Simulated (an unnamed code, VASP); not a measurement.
## Al2O3: VASP beside the unnamed code

File INCAR:

```
SYSTEM = Al2O3
PREC = Accurate
ENCUT = 600
EDIFF = 1E-6
ISMEAR = -1
SIGMA = 0.05
LREAL = .FALSE.
LASPH = .TRUE.
NELM = 120
ALGO = Normal
ISIF = 2
LWAVE = .FALSE.
LCHARG = .TRUE.
GGA = PE
LELF = .TRUE.
LVHAR = .TRUE.
NBANDS = 35
GGA_COMPAT = .FALSE.
```

File KPOINTS:

```
regular mesh
0
G
  6 6 6
  0 0 0
```

Contents of POSCAR:

```
Al2O3
1.0
    4.8355584300     -2.7521685300      0.0000000000
    4.8355584300      2.7521685300      0.0000000000
    0.0000000000      0.0000000000      4.9245329300
Al O
4 6
Direct
    0.0076710200      0.3286367800      0.9317722300
    0.6713632200      0.9923289800      0.9317722300
    0.3286367800      0.0076710200      0.4317722300
    0.9923289800      0.6713632200      0.4317722300
    0.2191017900      0.7808982100      0.4891512000
    0.1010628700      0.3411639900      0.5875221700
    0.6588360100      0.8989371300      0.5875221700
    0.3411639900      0.1010628700      0.0875221700
    0.8989371300      0.6588360100      0.0875221700
    0.7808982100      0.2191017900      0.9891512000
```

Contents of input.yaml:

```yaml
crystal:
  lattice:
    - [4.83555843, -2.75216853, 0.0]
    - [4.83555843, 2.75216853, 0.0]
    - [0.0, 0.0, 4.92453293]
  atoms:
    - { symbol: Al, position: [0.00767102, 0.32863678, 0.93177223] }
    - { symbol: Al, position: [0.67136322, 0.99232898, 0.93177223] }
    - { symbol: Al, position: [0.32863678, 0.00767102, 0.43177223] }
    - { symbol: Al, position: [0.99232898, 0.67136322, 0.43177223] }
    - { symbol: O, position: [0.21910179, 0.78089821, 0.4891512] }
    - { symbol: O, position: [0.10106287, 0.34116399, 0.58752217] }
    - { symbol: O, position: [0.65883601, 0.89893713, 0.58752217] }
    - { symbol: O, position: [0.34116399, 0.10106287, 0.08752217] }
    - { symbol: O, position: [0.89893713, 0.65883601, 0.08752217] }
    - { symbol: O, position: [0.78089821, 0.21910179, 0.9891512] }
hamiltonian:
  xc: pbe
  pseudopotentials: { kind: paw }
kpoints:
  mp_grid: { grid: [6, 6, 6] }
scf:
  occupations: { method: fermi_dirac, width: 0.05 }
basis:
  ecutwfc: "500 eV"
output:
  forces: true
  stress: true
  eigenvalues: true
```

Alike in both runs: task single point; functional PBE; k mesh 6 × 6 × 6; occupations fermi-dirac, width 0.05 eV; no spin polarisation.

|  | VASP | unnamed code |
| --- | --- | --- |
| version | VASP 6.6.1 | unnamed code |
| potentials or method | VASP PAW PBE potentials, release 64 (Al, O) | unnamed-code PAW |
| plane-wave cutoff (eV) | 600 | 500 |
| valence electrons in the cell | 48 | 48 |

The unnamed code gave:

```
gap on the k mesh at the Fermi level (eV)                     : 4.35
least direct gap on the mesh (eV)                             : 4.35
pressure (GPa)                                                : 4.6
traceless stress, the component that is largest in VASP (GPa) : 0.00
rms of the force components (eV/Å)                            : 0.056
```

Q: Estimate VASP's values.

A: gap on the k mesh at the Fermi level (eV): 4.35; least direct gap on the mesh (eV): 4.35; pressure (GPa): 4.4; traceless stress, the component that is largest in VASP (GPa): 0.18; rms of the force components (eV/Å): 0.052.

Atom by atom the forces differ by 0.011 eV/Å (rms over components). The functional is the same, so the differences come from potentials, cutoffs and numerics.

Time and hardware:

|  | VASP | unnamed code |
| --- | --- | --- |
| wall time | not given | 4.8 s |
| run on | 1 core | 4 threads |
| processor | virtual AMD Turin | Arm Neoverse V2 |
| launch command | `mpirun -np 1 vasp_std > vasp.out` | `dft run input.yaml --threads 4 --pin off --max-ram 11264MiB --backend cpu --events-out ev --progress --plain --runs-dir out` |

Each run was timed once on a host shared with other jobs, which can slow it. A time includes anything else that the run computed. The unnamed code was a development build.
